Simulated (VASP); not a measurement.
Input of a VASP 6.6.1 run:

File INCAR:

```
SYSTEM = Ga16HN16
ALGO = Normal
EDIFF = 1E-6
ENCUT = 520
GGA = PE
GGA_COMPAT = .FALSE.
ISIF = 2
ISMEAR = -1
LASPH = .TRUE.
LCHARG = .FALSE.
LREAL = Auto
LWAVE = .FALSE.
NBANDS = 166
NELECT = 290.0
NELM = 120
PREC = Accurate
SIGMA = 0.01
```

Contents of KPOINTS:

```
k-points
0
G
  1 1 1
  0 0 0
```

Contents of POSCAR:

```
Ga16HN16
1.0
    6.4372426900      0.0000000000      0.0000000000
   -3.2186213500      5.5748157000      0.0000000000
    0.0000000000      0.0000000000     10.4870679900
Ga N H
16 16 1
Direct
    0.3324269004      0.1659007310      0.2516272425
    0.1675285648      0.3342521260      0.5014549353
    0.3273427969      0.1633680913      0.7548874488
    0.1642011833      0.3279984664      0.9975517475
    0.3339217832      0.6666629356      0.2473217493
    0.1675083272      0.8326542526      0.5014597030
    0.3338929270      0.6666530698      0.7498584931
    0.1641260458      0.8356143504      0.9975435470
    0.8341891405      0.1660962532      0.2516140834
    0.6668700604      0.3331085905      0.5019622267
    0.8368753727      0.1634500671      0.7549703127
    0.6663170511      0.3328144103      1.0089153622
    0.8341729414      0.6674365935      0.2516098878
    0.6662299173      0.8327943469      0.5014628498
    0.8368331825      0.6727347058      0.7549732687
    0.6731526599      0.8362459408      0.9974266411
    0.3318609242      0.1656182105      0.4381866318
    0.1664336392      0.3321874838      0.1856032594
    0.3446706006      0.1720442525      0.9416515664
    0.1685837643      0.3363510295      0.6868213315
    0.3339309984      0.6666683169      0.4340126339
    0.1664060546      0.8336315046      0.1855965845
    0.3342468524      0.6668613278      0.9365079934
    0.1685542476      0.8316195996      0.6868297227
    0.8345188036      0.1658402806      0.4381823408
    0.6666816181      0.3330076006      0.1980745240
    0.8276968375      0.1728828453      0.9416992442
    0.6668220305      0.3330815044      0.6879419497
    0.8345005849      0.6680201105      0.4381792894
    0.6685409619      0.8339509771      0.1855356523
    0.8276328243      0.6541071842      0.9416964789
    0.6641746142      0.8317670484      0.6867969204
   -0.0005138550     -0.0006952696     -0.1245112553
```

Potentials or basis: VASP PAW PBE potentials, release 64 (Ga_d, N, H).

The run is started by

```sh
$ cat potpaw_PBE.64/Ga_d/POTCAR potpaw_PBE.64/N/POTCAR potpaw_PBE.64/H/POTCAR > POTCAR
$ mpirun -np 1 vasp_gam > vasp.out
```

(1) Predict the largest force.

## Answers

(1) 1.409 eV/Å.

Caveat: the k points lie up to 1.13 Å⁻¹ apart, too coarse for converged energies, forces and pressures; the cell carries a net charge on a neutralising background, which shifts energy and pressure.

Cost: the PBE single point behind this (33 atoms in its input) took 2.4 min of wall time on one MPI rank of Intel Xeon Platinum 8375C (Ice Lake). The host was shared with other jobs, which can slow a run.
